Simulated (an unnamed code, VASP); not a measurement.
Sn2Bi2S in VASP and in the unnamed code

```
Sn Bi S
1.0
     4.74609    0.00000    0.00000
    -2.37305    4.11024    0.00000
     0.00000    0.00000    7.88361
Sn Bi S
2 2 1
Direct
  0.33333 0.66667 0.63080
  0.66667 0.33333 0.36920
  0.33333 0.66667 0.25080
  0.66667 0.33333 0.74920
  0.00000 0.00000 0.00000
```

Change from the starting cell: species swapped into the SrCd2Sb2 type (P-3m1, No. 164).

Alike in both runs: task single point; functional PBE; k mesh 6 × 6 × 2; occupations gaussian, width 0.1 eV; no spin polarisation.

|  | VASP | unnamed code |
| --- | --- | --- |
| version | VASP 6.6.1 | unnamed code |
| potentials or method | VASP PAW PBE potentials, release 64 (Sn_d, Bi_d, S) | scalar-relativistic, plane waves, PAW |
| plane-wave cutoff (eV) | 520 | 420 |
| valence electrons in the cell | 64 | 64 |

VASP gave:

| Quantity | Value |
| --- | --- |
| gap on the k mesh at the Fermi level (eV) | none |
| pressure (GPa) | 5.4 |
| traceless stress, the component that is largest in VASP (GPa) | -0.25 |
| rms of the force components (eV/Å) | 0.895 |

**Question.** Estimate the unnamed code's values.

**Answer.** gap on the k mesh at the Fermi level (eV): none; pressure (GPa): 5.4; traceless stress, the component that is largest in VASP (GPa): -0.26; rms of the force components (eV/Å): 0.893.

Atom by atom the forces differ by 0.003 eV/Å (rms over components). A gap of «none» marks a metal or a gap that the smearing closes.

The k mesh is coarse, so the values compare programs but aren't converged. Spin-orbit coupling is off throughout.

Run times:

|  | VASP | unnamed code |
| --- | --- | --- |
| wall time | not given | 15 s |
| run on | 1 core | 1 thread |
| processor | AMD EPYC 9R45 (Zen 5) | Intel Xeon at 2.5 GHz (Skylake/Cascade Lake) |
| launch command | `mpirun -np 1 vasp_std > vasp.out` | `dft run input.yaml --threads 1 --pin off --max-ram 2560MiB --backend cpu --events-out ev --progress --plain --runs-dir out` |

Each time is that of a single run on a shared host, so it is rough. A time includes anything else that the run computed. The unnamed code was a development build.
